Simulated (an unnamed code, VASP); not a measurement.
**Two plane-wave programs on KMgF3**

```
K Mg F
1.0
     2.39034    1.38006    4.30945
    -2.39034    1.38006    4.30945
     0.00000   -2.76013    4.30945
K Mg F
1 1 3
Direct
  0.00000 0.00000 0.00000
  0.50000 0.50000 0.50000
  0.00000 0.00000 0.50000
  0.50000 0.00000 0.00000
  0.00000 0.50000 0.00000
```

Alike in both runs: functional PBE; k mesh 3 × 3 × 3; occupations gaussian, width 0.15 eV; no spin polarisation.

The unnamed code relaxed the structure, and its values are those at the end. VASP's run is a single point on that final structure, the one shown.

|  | VASP | unnamed code |
| --- | --- | --- |
| version | VASP 6.6.1 | unnamed code |
| potentials or method | VASP PAW PBE potentials, release 64 (K_sv, Mg_sv, F) | scalar-relativistic, plane waves, PAW |
| plane-wave cutoff (eV) | 840 | 420 |
| valence electrons in the cell | 40 | 40 |

The unnamed code gave:

* gap on the k mesh at the Fermi level (eV): 0.42
* least direct gap on the mesh (eV): 0.42
* pressure (GPa): 0.3

Task: What did VASP give for the same quantities?

Result: gap on the k mesh at the Fermi level (eV): 0.41; least direct gap on the mesh (eV): 0.41; pressure (GPa): 0.3.

The functional is the same, so the differences come from potentials, cutoffs and numerics.

The k mesh is coarse, so the values compare programs but aren't converged.

Cost of the runs:

- unnamed code: 26 s of wall time on 1 thread of an Arm Neoverse N1, started by `dft run input.yaml --threads 1 --pin off --max-ram 2560MiB --backend cpu --events-out ev --progress --plain --runs-dir out`.

Each time is that of a single run on a host shared with other jobs, which can slow it. The unnamed code's time covers its whole relaxation, of 10 steps. The unnamed code was a development build.
